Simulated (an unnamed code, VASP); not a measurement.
FeO: VASP beside the unnamed code

```
CELL_PARAMETERS angstrom
0.00000 2.15496 2.15496
2.15496 0.00000 2.15496
2.15496 2.15496 0.00000
ATOMIC_POSITIONS crystal
Fe 0.00000 0.00000 0.00000
O 0.50000 0.50000 0.50000
```

Alike in both runs: task single point; functional PBE; k mesh 16 × 16 × 16; occupations fermi-dirac, width 0.08 eV; collinear spin.

```csv
,VASP,unnamed code
version,VASP 6.6.1,unnamed code
potentials or method,"VASP PAW PBE potentials, release 64 (Fe, O), cutoff 520 eV","all-electron LAPW, scalar-relativistic"
```

VASP gave:

| Quantity | Value |
| --- | --- |
| pressure (GPa) | 0.1 |
| net moment per atom (μB) | 2.00 |
| size of the moment on the site where the two differ most (μB) | 0.30 |

Problem. Which values does the unnamed code return?

Solution. Pressure (GPa): -0.1; net moment per atom (μB): 2.00; size of the moment on the site where the two differ most (μB): 0.32.

Site moments also hang on the region over which each program counts them. The unnamed code ran all-electron here, and VASP with PAW potentials.
